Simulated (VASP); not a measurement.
## Y: single point with PBE

Y:

```xyz
2
Lattice="0.0000 3.5715 3.5715 3.5715 0.0000 3.5715 3.5715 3.5715 0.0000" Properties=species:S:1:pos:R:3 pbc="T T T"
Y     0.8929    0.8929    0.8929
Y     6.2501    6.2501    6.2501
```

This isn't the form of Y at room conditions, which is hcp.

```
Program                : VASP 6.6.1
Task                   : single point
Functional             : PBE
Potentials or basis    : VASP PAW PBE potentials, release 64 (Y_sv)
Cutoff                 : 520 eV
k mesh                 : 13 × 13 × 13
Occupations            : fermi-dirac, width 0.05 eV
Spin                   : collinear spin
Starting moments       : [1.0, 1.0] μB
Dipole correction      : no
Further INCAR settings : ALGO = Normal; EDIFF = 1e-07; NBANDS = 22
```

```yaml
Pressure: -0.3 GPa
Band_gap_on_the_k_mesh: zero (filled and empty bands overlap)
Net_moment: 0.00 μB per cell
Valence_electrons_inside_the_program's_atomic_spheres: Y 9.43
```

Levels at points of the mesh, in eV from the Fermi level:
Spin up:
| k point | band 7 | band 8 | band 9 | band 10 | band 11 | band 12 | band 13 | band 14 | band 15 | band 16 |
| --- | --- | --- | --- | --- | --- | --- | --- | --- | --- | --- |
| (0.00, 0.00, 0.00) | -23.00 | -23.00 | -3.62 | -0.01 | -0.01 | 0.41 | 0.41 | 0.41 | 1.90 | 1.90 |
Spin down:
```csv
k point,band 7,band 8,band 9,band 10,band 11,band 12,band 13,band 14,band 15,band 16
"(0.00, 0.00, 0.00)",-23.00,-23.00,-3.62,-0.01,-0.01,0.41,0.41,0.41,1.90,1.90
```

Wall time 14 min on 1 thread of Intel Xeon 8259CL, on a shared host, peak memory 0.47 GiB.
